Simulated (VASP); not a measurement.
# FePt (P4/mmm) in VASP: single point with r2SCAN

Aim: the single point of FePt with r2SCAN.

Everything below comes from runs of VASP 6.6.1. Logs are shortened: lines on timing, memory, paths and dates and some standing lists are left out, and cuts for length are marked.

### Step 1. The cell of the first run

Symmetry: P4/mmm, No. 123, tetragonal system. Conventional cell: a = 2.732 Å, b = 2.732 Å, c = 3.726 Å, α = 90.00°, β = 90.00°, γ = 90.00°. Within 3.5 Å of Fe (site symmetry 4/mmm) lie 8 Pt at 2.68 Å and 4 Fe at 2.73 Å. Pt (site symmetry 4/mmm) has 8 Fe at 2.68 Å and 4 Pt at 2.73 Å within 3.5 Å.

### Step 2. Single point, r2SCAN, collinear spin, antiferromagnetic start

The input, POSCAR:

```
FePt
1.0
    2.7318475101      2.7318475101      0.0000000000
   -2.7318475101      2.7318475101      0.0000000000
    0.0000000000      0.0000000000      3.7261669364
Fe Pt
2 2
Direct
    0.0000000000      0.0000000000      0.0000000000
    0.5000000000      0.5000000000      0.0000000000
    0.5000000000      0.0000000000      0.5000000000
    1.0000000000      0.5000000000      0.5000000000
```

The input, INCAR.step1:

```
ALGO = Normal ; EDIFF = 1E-4
ENCUT = 520 ; GGA = PE
ISMEAR = 0 ; ISPIN = 2
LASPH = T ; LCHARG = F
LMAXMIX = 4 ; LREAL = F
LWAVE = T ; MAGMOM = 2.5 -2.5 0 0
NBANDS = 30 ; NELM = 150
PREC = Accurate ; SIGMA = 0.05
```

The input, INCAR.step2:

```
ALGO = Normal ; EDIFF = 1E-6
ENCUT = 520 ; ISIF = 2
ISMEAR = 0 ; ISPIN = 2
ISTART = 1 ; LASPH = T
LCHARG = F ; LMAXMIX = 4
LMIXTAU = T ; LORBIT = 11
LREAL = F ; LWAVE = F
MAGMOM = 2.5 -2.5 0 0 ; METAGGA = R2SCAN
NBANDS = 30 ; NELM = 150
PREC = Accurate ; SIGMA = 0.05
```

The input, KPOINTS:

```
k-points
0
Gamma
  10 10 10
```

Potentials or basis: VASP PAW PBE potentials, release 64 (Fe, Pt).

The run is started by

```
> cat potpaw_PBE.64/Fe/POTCAR potpaw_PBE.64/Pt/POTCAR > POTCAR
> cp INCAR.step1 INCAR
> mpirun -np 1 vasp_std > vasp.out
> cp INCAR.step2 INCAR
> mpirun -np 1 vasp_std > vasp.out
```

OUTCAR:

```text
EDIFF = 1E-6
   ENCUT = 520
   ISIF = 2
   ISMEAR = 0
   ISPIN = 2
   ISTART = 1
   LASPH = T
   LORBIT = 11
   LREAL = F
   METAGGA = R2SCAN
   NELM = 150
   PREC = Accurate

 ion  position               nearest neighbor table
   1  0.000  0.000  0.000-   3 2.68   4 2.68   3 2.68   4 2.68   4 2.68   4 2.68   3 2.68   3 2.68
                             2 2.73   2 2.73   2 2.73   2 2.73
   2  0.500  0.500  0.000-   3 2.68   4 2.68   3 2.68   4 2.68   3 2.68   3 2.68   4 2.68   4 2.68
                             1 2.73   1 2.73   1 2.73   1 2.73
   3  0.500  0.000  0.500-   1 2.68   2 2.68   1 2.68   2 2.68   2 2.68   2 2.68   1 2.68   1 2.68
                             4 2.73   4 2.73   4 2.73   4 2.73
   4  0.000  0.500  0.500-   1 2.68   2 2.68   1 2.68   2 2.68   1 2.68   1 2.68   2 2.68   2 2.68
                             3 2.73   3 2.73   3 2.73   3 2.73
[... 7 lines left out ...]
 A1 = (   2.7318475101,   2.7318475101,   0.0000000000)
 A2 = (  -2.7318475101,   2.7318475101,   0.0000000000)
 A3 = (   0.0000000000,   0.0000000000,   3.7261669364)

Analysis of symmetry for initial positions (statically):
=====================================================================
 Subroutine PRICEL returns following result:

  LATTYP: Found a simple tetragonal cell.
 ALAT       =     2.7318475101
 C/A-ratio  =     1.3639732535
[... 12 lines left out ...]
 Subroutine GETGRP returns: Found 16 space group operations
 (whereof 16 operations were pure point group operations)
 out of a pool of 16 trial point group operations.

The static configuration has the point symmetry D_4h.

Analysis of symmetry for dynamics (positions and initial velocities):
=====================================================================
 Subroutine PRICEL returns following result:

  LATTYP: Found a simple tetragonal cell.
 ALAT       =     2.7318475101
 C/A-ratio  =     1.3639732535
[... 12 lines left out ...]
 Subroutine GETGRP returns: Found 16 space group operations
 (whereof 16 operations were pure point group operations)
 out of a pool of 16 trial point group operations.

The dynamic configuration has the point symmetry D_4h.

Analysis of structural, dynamic, and magnetic symmetry:
=====================================================================
 Subroutine PRICEL returns following result:

  LATTYP: Found a simple tetragonal cell.
 ALAT       =     2.7318475101
 C/A-ratio  =     1.3639732535
[... 12 lines left out ...]
 Subroutine GETGRP returns: Found 16 space group operations
 (whereof 16 operations were pure point group operations)
 out of a pool of 16 trial point group operations.

The overall configuration has the point symmetry D_4h.

 Subroutine INISYM returns: Found 16 space group operations
 (whereof 16 operations are pure point group operations),
 and found     2 'primitive' translations

----------------------------------------------------------------------------------------

                                     Primitive cell

  volume of cell :      27.8083

  direct lattice vectors                    reciprocal lattice vectors
     2.731847510  0.000000000  0.000000000     0.366052643  0.000000000  0.000000000
     0.000000000  2.731847510  0.000000000     0.000000000  0.366052643  0.000000000
     0.000000000  0.000000000  3.726166936     0.000000000  0.000000000  0.268372302

  length of vectors
     2.731847510  2.731847510  3.726166936     0.366052643  0.366052643  0.268372302

  position of ions in fractional coordinates (direct lattice)
     0.000000000  0.000000000  0.000000000
     0.500000000  0.500000000  0.500000000

  ion indices of the primitive-cell ions
   primitive index   ion index
                 1           1
                 2           3

----------------------------------------------------------------------------------------

 KPOINTS: k-points

Automatic generation of k-mesh.
 Grid dimensions read from file:
 generate k-points for:   10   10   10

 Generating k-lattice:

  Cartesian coordinates                     Fractional coordinates (reciprocal lattice)
     0.018302632  0.018302632  0.000000000     0.100000000  0.000000000  0.000000000
    -0.018302632  0.018302632  0.000000000     0.000000000  0.100000000  0.000000000
     0.000000000  0.000000000  0.026837230     0.000000000  0.000000000  0.100000000

  Length of vectors
     0.025883831  0.025883831  0.026837230

  Shift w.r.t. Gamma in fractional coordinates (k-lattice)
     0.000000000  0.000000000  0.000000000

 Subroutine IBZKPT returns following result:
 ===========================================

 Found    126 irreducible k-points:

 Following reciprocal coordinates:
            Coordinates               Weight
  0.000000  0.000000  0.000000      1.000000
  0.100000  0.000000  0.000000      4.000000
  0.200000  0.000000  0.000000      4.000000
  0.300000  0.000000  0.000000      4.000000
  0.400000  0.000000  0.000000      4.000000
  0.500000  0.000000  0.000000      2.000000
[... 16 lines left out ...]
  0.100000  0.000000  0.100000      8.000000
  0.200000  0.000000  0.100000      8.000000
 [... further k-points ...]
   k-points           NKPTS =    126   k-points in BZ     NKDIM =    126   number of bands    NBANDS=     30
   number of dos      NEDOS =    301   number of ions     NIONS =      4
   total plane-waves  NPLWV =  25200
   dimension x,y,z NGX =    30 NGY =   30 NGZ =   28
   dimension x,y,z NGXF=    60 NGYF=   60 NGZF=   56
   ions per type =               2   2
   NGX,Y,Z   is equivalent  to a cutoff of  12.91, 12.91, 12.49 a.u.
   NGXF,Y,Z  is equivalent  to a cutoff of  25.82, 25.82, 24.98 a.u.
 SYSTEM =  unknown system
   PREC   = accura    normal or accurate (medium, high low for compatibility)
   ISTART =      1    job   : 0-new  1-cont  2-samecut
   ICHARG =      0    charge: 1-file 2-atom 10-const
   ISPIN  =      2    spin polarized calculation?
   LNONCOLLINEAR =      F non collinear calculations
   LSORBIT =      F    spin-orbit coupling
   LASPH  =      T    aspherical Exc in radial PAW
   ENCUT  =  520.0 eV  38.22 Ry    6.18 a.u.   7.18  7.18  6.93*2*pi/ulx,y,z
   NELM   =    150;   NELMIN=  2; NELMDL=  0     # of ELM steps
   EDIFF  = 0.1E-05   stopping-criterion for ELM
   LREAL  =      F    real-space projection
   EDIFFG = 0.1E-04   stopping-criterion for IOM
   NSW    =      0    number of steps for IOM
   IBRION =     -1    ionic relax: 0-MD 1-quasi-New 2-CG
   NFREE  =      0    steps in history (QN), initial steepest desc. (CG)
   ISIF   =      2    stress and relaxation
   ISYM   =      2    0-nonsym 1-usesym 2-fastsym
   POTIM  = 0.5000    time-step for ionic-motion
   TEBEG  =    0.0;   TEEND  =   0.0 temperature during run
   PSTRESS=    0.0 pullay stress
   NELECT =      36.0000    total number of electrons
   NUPDOWN=      -1.0000    fix difference up-down
   EMIN   =  10.00;   EMAX   =-10.00  energy-range for DOS
   EFERMI =   0.00;   METHOD = LEGACY
   ISMEAR =     0;   SIGMA  =   0.05  broadening in eV -4-tet -1-fermi 0-gaus
   EFERMI_NEDOS =   21; number of points for ismear=-14 and -15
   IALGO  =     38    algorithm
   IMIX   =      4    mixing-type and parameters
     AMIX     =   0.40;   BMIX     =  1.00
     AMIX_MAG =   1.60;   BMIX_MAG =  1.00
  volume/ion in A,a.u.               =      13.90        93.83
  Fermi-wavevector in a.u.,A,eV,Ry     =   1.416143  2.676123 27.285972  2.005462
  Thomas-Fermi vector in A             =   2.537509
   LORBIT       =     11    0 simple, 1 ext, 2 COOP (PROOUT), +10 PAW based schemes
   METAGGA = R2SCAN    functional components
   LHFCALC =     F    Hartree Fock is set to
   AEXX    =    0.0000 exact exchange contribution
   IVDW    =     0    specifies the selected vdW correction
   LEPSILON=     F    determine dielectric tensor
   LRPA    =     F    only Hartree local field effects (RPA)
 spin polarized calculation
 Gauss-broadening in eV      SIGMA  =   0.05
  energy-cutoff  :      520.00
  volume of cell :       55.62
 maximum number of plane-waves:      1520
 NGX is ok and might be reduce to    30

 number of electron      35.9999985 magnetization      -0.0000000

 number of electron      35.9999985 magnetization       0.0000000

 Free energy of the ion-electron system (eV)
  ---------------------------------------------------
  ext. energy  EPLUGINS =         0.00000000
  ---------------------------------------------------
  free energy    TOTEN  =      -132.36185321 eV

  energy without entropy =     -132.35588677  energy(sigma->0) =     -132.35886999

 E-fermi :   8.9639     XC(G=0): -14.0956

 val. band max:        8.9483794844   @ k =   0.5000   0.2000   0.3000
 cond. band min:       8.9684890167   @ k =   0.5000   0.2000   0.2000
 fundamental gap:      0.0201095323
 Fermi energy:         8.9638915826

 spin component 1

 k-point     1 :       0.0000    0.0000    0.0000
  band No.  band energies     occupation
      1      -1.4058      1.00000
      2       1.5514      1.00000
      3       2.2358      1.00000
      4       2.3164      1.00000
      5       2.7227      1.00000
      6       2.7602      1.00000
[... 781 lines left out ...]
     29      20.4859      0.00000
     30      20.6748      0.00000

 [... further k-points ...]

 spin component 2

 k-point     1 :       0.0000    0.0000    0.0000
  band No.  band energies     occupation
      1      -1.4058      1.00000
      2       1.5514      1.00000
      3       2.2358      1.00000
      4       2.3164      1.00000
      5       2.7227      1.00000
      6       2.7602      1.00000
[... 781 lines left out ...]
     29      20.4859      0.00000
     30      20.6748      0.00000

 [... further k-points ...]

------------------------ aborting loop because EDIFF is reached ----------------------------------------

  FORCE on cell =-STRESS in cart. coord.  units (eV):
  Direction    XX          YY          ZZ          XY          YZ          ZX
  --------------------------------------------------------------------------------------
  -------------------------------------------------------------------------------------
  Total        1.6041952      1.6041952     -1.5631345      0.0000000      0.0000000      0.0000000
  in kB       46.2128319     46.2128319    -45.0299757      0.0000000      0.0000000      0.0000000
  external PRESSURE =      15.7985627 kB  Pullay stress =       0.0000000 kB

 VOLUME and BASIS-vectors are now :
 -----------------------------------------------------------------------------
  energy-cutoff  :      520.00
  volume of cell :       55.62
      direct lattice vectors                 reciprocal lattice vectors
     2.731847510  2.731847510  0.000000000     0.183026321  0.183026321  0.000000000
    -2.731847510  2.731847510  0.000000000    -0.183026321  0.183026321  0.000000000
     0.000000000  0.000000000  3.726166936     0.000000000  0.000000000  0.268372302

 POSITION                                       TOTAL-FORCE (eV/Angst)
 -----------------------------------------------------------------------------------
      0.00000      0.00000      0.00000         0.000000     -0.000000      0.000000
      0.00000      2.73185      0.00000        -0.000000      0.000000     -0.000000
      1.36592      1.36592      1.86308        -0.000000     -0.000000      0.000000
     -1.36592      1.36592      1.86308        -0.000000     -0.000000      0.000000
 -----------------------------------------------------------------------------------
    total drift:                               -0.000000      0.000000     -0.000000

  FREE ENERGIE OF THE ION-ELECTRON SYSTEM (eV)
  ---------------------------------------------------
  free  energy   TOTEN  =      -132.3618532061 eV

  energy  without entropy=     -132.3558867746  energy(sigma->0) =     -132.35886999

 total charge

# of ion       s       p       d       tot
------------------------------------------
    1        0.416   0.472   6.058   6.946
    2        0.416   0.472   6.058   6.946
    3        0.720   0.683   8.048   9.451
    4        0.720   0.683   8.048   9.451
--------------------------------------------------
tot          2.272   2.309  28.212  32.793

 magnetization (x)

# of ion       s       p       d       tot
------------------------------------------
    1        0.035   0.047   3.123   3.205
    2       -0.035  -0.047  -3.123  -3.205
    3        0.000   0.000   0.000   0.000
    4        0.000   0.000   0.000   0.000
--------------------------------------------------
tot          0.000   0.000   0.000   0.000
```

It took 40 min on 1 thread of Oxide Virtual Turin-like, shared host; peak memory 0.39 GiB.

What came out:

```
Free energy                                           : -132.3619 eV
Pressure                                              : 1.6 GPa
Band gap on the k mesh                                : zero (filled and empty bands overlap)
Net moment                                            : 0.00 μB per cell
Site moments                                          : Fe +3.21, -3.21; Pt +0.00 μB
Valence electrons inside the program's atomic spheres : Fe 6.95; Pt 9.45
```

Levels at points of the mesh, in eV from the Fermi level:
Spin up:
| k point | band 15 | band 16 | band 17 | band 18 | band 19 | band 20 | band 21 | band 22 |
| --- | --- | --- | --- | --- | --- | --- | --- | --- |
| (0.00, 0.00, 0.00) | -1.03 | 0.38 | 0.80 | 1.17 | 1.17 | 1.32 | 1.37 | 1.37 |
| (0.50, 0.00, 0.00) | -2.88 | -2.45 | -1.24 | -0.33 | 0.04 | 0.51 | 1.31 | 1.37 |
| (0.50, 0.50, 0.00) | -2.32 | -2.04 | -2.00 | -0.48 | -0.48 | -0.12 | 1.54 | 1.83 |
| (0.00, 0.00, 0.50) | -2.17 | -1.21 | -0.76 | -0.76 | -0.49 | 0.38 | 1.02 | 1.14 |
| (0.50, 0.00, 0.50) | -2.94 | -2.75 | -2.14 | -0.11 | -0.08 | 0.77 | 0.91 | 1.00 |
| (0.50, 0.50, 0.50) | -1.18 | -1.18 | -1.14 | -0.89 | -0.81 | 0.69 | 0.69 | 1.05 |
Spin down:
| k point | band 16 | band 17 | band 18 | band 19 | band 20 | band 21 |
| --- | --- | --- | --- | --- | --- | --- |
| (0.00, 0.00, 0.00) | 0.38 | 0.80 | 1.17 | 1.17 | 1.32 | 1.37 |
| (0.50, 0.00, 0.00) | -2.45 | -1.24 | -0.33 | 0.04 | 0.51 | 1.31 |
| (0.50, 0.50, 0.00) | -2.04 | -2.00 | -0.48 | -0.48 | -0.12 | 1.54 |
| (0.00, 0.00, 0.50) | -1.21 | -0.76 | -0.76 | -0.49 | 0.38 | 1.02 |
| (0.50, 0.00, 0.50) | -2.75 | -2.14 | -0.11 | -0.08 | 0.77 | 0.91 |
| (0.50, 0.50, 0.50) | -1.18 | -1.14 | -0.89 | -0.81 | 0.69 | 0.69 |

Caveat: the stress differs along the axes, from -5 to 5 GPa; the antiferromagnetic order is the one typed at the start, and another may lie lower; the PAW data sets were made with another functional, which shifts forces and pressure a little; spin-orbit coupling is left out, which moves the levels of the heavy elements.

The gap in the log of VASP goes by the Fermi energy; the results here count the filled bands.